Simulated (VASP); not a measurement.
# C5F (f.d3) in VASP: single point with PBE+D3(BJ)

Aim: the single point of C5F (f.d3) with PBE+D3(BJ).

All numbers are computed with VASP 6.6.1; they aren't measurements. Logs are shortened: lines on timing, memory, paths and dates and some standing lists are left out, and cuts for length are marked.

### Step 1. The cell of the first run

The cell holds a slab with vacuum, 12 atoms: a = 2.515 Å, b = 2.515 Å, c = 25.248 Å, α = 90.00°, β = 90.00°, γ = 120.00°.

### Step 2. Single point, PBE+D3(BJ)

File INCAR:

```
SYSTEM = C5F
PREC     = Accurate       ! precision mode
ENCUT    = 520            ! plane-wave cutoff, eV
EDIFF    = 1E-6           ! SCF threshold, eV
ISMEAR   = 0              ! smearing method
SIGMA    = 0.03           ! smearing width, eV
LREAL    = .False.        ! projectors in reciprocal space
LASPH    = .True.         ! aspherical terms in the spheres
NELM     = 120            ! most SCF steps
ALGO     = Normal         ! electronic algorithm
ISIF     = 2              ! what is computed and relaxed
LWAVE    = .False.        ! write WAVECAR
LCHARG   = .True.         ! write CHGCAR
LDIPOL   = .True.       
IDIPOL   = 3            
DIPOL    = 0.5 0.5 0.500
GGA      = PE             ! functional
IVDW     = 12             ! dispersion correction
LELF     = .True.         ! ELF
LVHAR    = .True.       
LVACPOTAV= .True.       
NBANDS   = 39             ! bands
GGA_COMPAT= .False.      
NELMDL   = -8
```

File KPOINTS:

```
regular mesh
0
Gamma
  12 12 1
  0 0 0
```

File POSCAR:

```
C5F
1.0
    2.5151588677      0.0000000288      0.0000000000
   -1.2575794588      2.1781914596      0.0000000000
    0.0000000000      0.0000000000     25.2478695664
C F
10 2
Direct
    1.0000000000      0.0000000000      0.3272098714
    0.6666666667      0.3333333333      0.3472033873
    0.6666666667      0.3333333333      0.4084636124
    0.3333333333      0.6666666667      0.4288147733
    0.3333333333      0.6666666667      0.4898292777
    0.0000000000      0.0000000000      0.5101727007
    0.0000000000      0.0000000000      0.5711872058
    0.6666666667      0.3333333333      0.5915383663
    0.6666666667      0.3333333333      0.6527985916
    0.3333333333      0.6666666667      0.6727921070
    0.3333333333      0.6666666667      0.7270404922
    1.0000000000      0.0000000000      0.2729614862
```

Potentials or basis: VASP PAW PBE potentials, release 64 (C, F).

The run is started by

```console
> cat potpaw_PBE.64/C/POTCAR potpaw_PBE.64/F/POTCAR > POTCAR
> mpirun -np 1 vasp_std > vasp.out
```

OUTCAR:

```text
SYSTEM = C5F
   PREC = Accurate
   ENCUT = 520
   EDIFF = 1E-6
   ISMEAR = 0
   LREAL = .False.
   LASPH = .True.
   NELM = 120
   ISIF = 2
   GGA = PE
   IVDW = 12
   NELMDL = -8
 IVDW          = 12

 ion  position               nearest neighbor table
   1  0.000  0.000  0.327-  12 1.37   2 1.54   2 1.54   2 1.54
   2  0.667  0.333  0.347-   1 1.54   1 1.54   1 1.54   3 1.55
   3  0.667  0.333  0.408-   4 1.54   4 1.54   4 1.54   2 1.55
   4  0.333  0.667  0.429-   3 1.54   3 1.54   3 1.54   5 1.54
   5  0.333  0.667  0.490-   6 1.54   6 1.54   6 1.54   4 1.54
   6  0.000  0.000  0.510-   5 1.54   5 1.54   5 1.54   7 1.54
   7  0.000  0.000  0.571-   8 1.54   8 1.54   8 1.54   6 1.54
   8  0.667  0.333  0.592-   7 1.54   7 1.54   7 1.54   9 1.55
   9  0.667  0.333  0.653-  10 1.54  10 1.54  10 1.54   8 1.55
  10  0.333  0.667  0.673-  11 1.37   9 1.54   9 1.54   9 1.54
  11  0.333  0.667  0.727-  10 1.37
  12  0.000  0.000  0.273-   1 1.37

  LATTYP: Found a hexagonal cell.
 ALAT       =     2.5151588677
 C/A-ratio  =    10.0382802417

  Lattice vectors:

 A1 = (   2.5151588677,   0.0000000288,   0.0000000000)
 A2 = (  -1.2575794588,   2.1781914596,   0.0000000000)
 A3 = (   0.0000000000,   0.0000000000,  25.2478695664)

Analysis of symmetry for initial positions (statically):
=====================================================================
 Subroutine PRICEL returns:
 Original cell was already a primitive cell.

 Routine SETGRP: Setting up the symmetry group for a
 hexagonal supercell.

 Subroutine GETGRP returns: Found 12 space group operations
 (whereof  6 operations were pure point group operations)
 out of a pool of 24 trial point group operations.

The static configuration has the point symmetry C_3v.
 The point group associated with its full space group is D_3d.

Analysis of symmetry for dynamics (positions and initial velocities):
=====================================================================
 Subroutine PRICEL returns:
 Original cell was already a primitive cell.

 Routine SETGRP: Setting up the symmetry group for a
 hexagonal supercell.

 Subroutine GETGRP returns: Found 12 space group operations
 (whereof  6 operations were pure point group operations)
 out of a pool of 24 trial point group operations.

The dynamic configuration has the point symmetry C_3v.
 The point group associated with its full space group is D_3d.

 Subroutine INISYM returns: Found 12 space group operations
 (whereof  6 operations are pure point group operations),
 and found     1 'primitive' translations

----------------------------------------------------------------------------------------

                                     Primitive cell

  volume of cell :     138.3204

  direct lattice vectors                    reciprocal lattice vectors
     2.515158868  0.000000029  0.000000000     0.397589197  0.229548236  0.000000000
    -1.257579459  2.178191460  0.000000000    -0.000000005  0.459096462  0.000000000
     0.000000000  0.000000000 25.247869566     0.000000000  0.000000000  0.039607302

  length of vectors
     2.515158868  2.515158868 25.247869566     0.459096462  0.459096462  0.039607302

  position of ions in fractional coordinates (direct lattice)
     0.000000000  0.000000000  0.327209871
     0.666666667  0.333333333  0.347203387
     0.666666667  0.333333333  0.408463612
     0.333333333  0.666666667  0.428814773
     0.333333333  0.666666667  0.489829278
     0.000000000  0.000000000  0.510172701
     0.000000000  0.000000000  0.571187206
     0.666666667  0.333333333  0.591538366
     0.666666667  0.333333333  0.652798592
     0.333333333  0.666666667  0.672792107
     0.333333333  0.666666667  0.727040492
     0.000000000  0.000000000  0.272961486

  ion indices of the primitive-cell ions
   primitive index   ion index
                 1           1
                 2           2
                 3           3
                 4           4
                 5           5
                 6           6
                 7           7
                 8           8
                 9           9
                10          10
                11          11
                12          12

----------------------------------------------------------------------------------------

 KPOINTS: regular mesh

Automatic generation of k-mesh.
 Grid dimensions read from file:
 generate k-points for:   12   12    1

 Generating k-lattice:

  Cartesian coordinates                     Fractional coordinates (reciprocal lattice)
     0.033132433  0.019129020  0.000000000     0.083333333  0.000000000  0.000000000
    -0.000000000  0.038258039  0.000000000     0.000000000  0.083333333  0.000000000
     0.000000000  0.000000000  0.039607302     0.000000000  0.000000000  1.000000000

  Length of vectors
     0.038258039  0.038258039  0.039607302

  Shift w.r.t. Gamma in fractional coordinates (k-lattice)
     0.000000000  0.000000000  0.000000000

 Subroutine IBZKPT returns following result:
 ===========================================

 Found     19 irreducible k-points:

 Following reciprocal coordinates:
            Coordinates               Weight
  0.000000  0.000000  0.000000      1.000000
  0.083333  0.000000  0.000000      6.000000
  0.166667  0.000000  0.000000      6.000000
  0.250000  0.000000  0.000000      6.000000
  0.333333  0.000000  0.000000      6.000000
  0.416667  0.000000  0.000000      6.000000
[... 11 lines left out ...]
  0.333333  0.250000  0.000000     12.000000
  0.333333  0.333333  0.000000      2.000000
   k-points           NKPTS =     19   k-points in BZ     NKDIM =     19   number of bands    NBANDS=     39
   number of dos      NEDOS =    301   number of ions     NIONS =     12
   total plane-waves  NPLWV =  76800
   dimension x,y,z NGX =    20 NGY =   20 NGZ =  192
   dimension x,y,z NGXF=    40 NGYF=   40 NGZF=  384
   ions per type =              10   2
   NGX,Y,Z   is equivalent  to a cutoff of  13.22, 13.22, 12.64 a.u.
   NGXF,Y,Z  is equivalent  to a cutoff of  26.44, 26.44, 25.28 a.u.
 SYSTEM =  C5F
   PREC   = accura    normal or accurate (medium, high low for compatibility)
   ISTART =      0    job   : 0-new  1-cont  2-samecut
   ICHARG =      2    charge: 1-file 2-atom 10-const
   ISPIN  =      1    spin polarized calculation?
   LNONCOLLINEAR =      F non collinear calculations
   LSORBIT =      F    spin-orbit coupling
   LASPH  =      T    aspherical Exc in radial PAW
   ENCUT  =  520.0 eV  38.22 Ry    6.18 a.u.   4.68  4.68 46.94*2*pi/ulx,y,z
   NELM   =    120;   NELMIN=  2; NELMDL= -8     # of ELM steps
   EDIFF  = 0.1E-05   stopping-criterion for ELM
   LREAL  =      F    real-space projection
   EDIFFG = 0.1E-04   stopping-criterion for IOM
   NSW    =      0    number of steps for IOM
   IBRION =     -1    ionic relax: 0-MD 1-quasi-New 2-CG
   NFREE  =      0    steps in history (QN), initial steepest desc. (CG)
   ISIF   =      2    stress and relaxation
   ISYM   =      2    0-nonsym 1-usesym 2-fastsym
   POTIM  = 0.5000    time-step for ionic-motion
   TEBEG  =    0.0;   TEEND  =   0.0 temperature during run
   PSTRESS=    0.0 pullay stress
   NELECT =      54.0000    total number of electrons
   NUPDOWN=      -1.0000    fix difference up-down
   EMIN   =  10.00;   EMAX   =-10.00  energy-range for DOS
   EFERMI =   0.00;   METHOD = LEGACY
   ISMEAR =     0;   SIGMA  =   0.03  broadening in eV -4-tet -1-fermi 0-gaus
   EFERMI_NEDOS =   21; number of points for ismear=-14 and -15
   IALGO  =     38    algorithm
   IMIX   =      4    mixing-type and parameters
     AMIX     =   0.40;   BMIX     =  1.00
     AMIX_MAG =   1.60;   BMIX_MAG =  1.00
  volume/ion in A,a.u.               =      11.53        77.79
  Fermi-wavevector in a.u.,A,eV,Ry     =   1.196494  2.261047 19.478086  1.431599
  Thomas-Fermi vector in A             =   2.332433
   LORBIT       =      0    0 simple, 1 ext, 2 COOP (PROOUT), +10 PAW based schemes
   GGA     = PE    functional components
   LHFCALC =     F    Hartree Fock is set to
   AEXX    =    0.0000 exact exchange contribution
   IVDW    =    12    specifies the selected vdW correction
   LEPSILON=     F    determine dielectric tensor
   LRPA    =     F    only Hartree local field effects (RPA)
 non-spin polarized calculation
 Gauss-broadening in eV      SIGMA  =   0.03
  energy-cutoff  :      520.00
  volume of cell :      138.32
 maximum number of plane-waves:      3765
 NGX is ok and might be reduce to    20
   NGX =  9   NGY =  9   NGZ = 93

 number of electron      54.0000003 magnetization

 dipolmoment           0.000000      0.000000     -0.000007 electrons x Angstroem

 Free energy of the ion-electron system (eV)
  ---------------------------------------------------
  ext. energy  EPLUGINS =         0.00000000
  ---------------------------------------------------
  free energy    TOTEN  =       -97.94751058 eV

  energy without entropy =      -97.94751058  energy(sigma->0) =      -97.94751058

 E-fermi :   0.4419     XC(G=0):  -7.1122

 val. band max:        0.3125000360   @ k =   0.0000   0.0000   0.0000
 cond. band min:       4.7635517620   @ k =   0.3333   0.0000   0.0000
 fundamental gap:      4.4510517260
 Fermi energy:         0.4418742523

 k-point     1 :       0.0000    0.0000    0.0000
  band No.  band energies     occupation
      1     -25.2047      2.00000
      2     -25.2045      2.00000
      3     -21.0789      2.00000
      4     -20.2168      2.00000
      5     -18.8971      2.00000
      6     -17.2519      2.00000
[... 31 lines left out ...]
     38       8.2734      0.00000
     39       8.5866      0.00000
[... 754 lines left out ...]
     38      12.7227      0.00000
     39      13.9554      0.00000

------------------------ aborting loop because EDIFF is reached ----------------------------------------

 Edisp (eV)   -1.81372

 E8    (eV) :    -0.5277

  FORCE on cell =-STRESS in cart. coord.  units (eV):
  Direction    XX          YY          ZZ          XY          YZ          ZX
  --------------------------------------------------------------------------------------
  -------------------------------------------------------------------------------------
  Total       3.23573     3.23573     1.08136    -0.00000     0.00000    -0.00000
  in kB      37.47977    37.47977    12.52554    -0.00000     0.00000    -0.00000
  external pressure =       29.16 kB  Pullay stress =        0.00 kB

 VOLUME and BASIS-vectors are now :
 -----------------------------------------------------------------------------
  energy-cutoff  :      520.00
  volume of cell :      138.32
      direct lattice vectors                 reciprocal lattice vectors
     2.515158868  0.000000029  0.000000000     0.397589197  0.229548236  0.000000000
    -1.257579459  2.178191460  0.000000000    -0.000000005  0.459096462  0.000000000
     0.000000000  0.000000000 25.247869566     0.000000000  0.000000000  0.039607302

 POSITION                                       TOTAL-FORCE (eV/Angst)
 -----------------------------------------------------------------------------------
      0.00000      0.00000      8.26135        -0.000000      0.000000      0.312810
      1.25758      0.72606      8.76615         0.000000      0.000000      0.007965
      1.25758      0.72606     10.31284        -0.000000      0.000000      0.002213
     -0.00000      1.45213     10.82666         0.000000     -0.000000     -0.000581
     -0.00000      1.45213     12.36715         0.000000      0.000000      0.000906
      0.00000      0.00000     12.88077        -0.000000      0.000000     -0.000906
      0.00000      0.00000     14.42126        -0.000000      0.000000      0.000581
      1.25758      0.72606     14.93508         0.000000     -0.000000     -0.002213
      1.25758      0.72606     16.48177         0.000000     -0.000000     -0.007965
     -0.00000      1.45213     16.98657         0.000000     -0.000000     -0.312810
     -0.00000      1.45213     18.35622         0.000000      0.000000      0.354199
      0.00000      0.00000      6.89170        -0.000000      0.000000     -0.354199
 -----------------------------------------------------------------------------------
    total drift:                                0.000000     -0.000001     -0.001068

  FREE ENERGIE OF THE ION-ELECTRON SYSTEM (eV)
  ---------------------------------------------------
  free  energy   TOTEN  =       -99.7612334398 eV

  energy  without entropy=      -99.7612334398  energy(sigma->0) =      -99.76123344

 vacuum level on the upper side and lower side of the slab         8.208         8.208
```

It took 2.7 min on 1 thread of Intel Xeon Platinum 8488C (Sapphire Rapids), shared host; peak memory 0.27 GiB.

What came out:

```yaml
Free_energy: -99.7612 eV
Largest_force: 0.354 eV/Å
Band_gap_on_the_k_mesh: 4.45 eV, indirect (least direct gap 4.67 eV)
Dispersion_energy_per_atom: -0.151 eV
```

Forces in eV/Å, atoms in the order of the input:
```
C    0.000  0.000  0.313
C    0.000  0.000  0.008
C    0.000  0.000  0.002
C    0.000  0.000 -0.001
C    0.000  0.000  0.001
C    0.000  0.000 -0.001
C    0.000  0.000  0.001
C    0.000  0.000 -0.002
C    0.000  0.000 -0.008
C    0.000  0.000 -0.313
F    0.000  0.000  0.354
F    0.000  0.000 -0.354
```
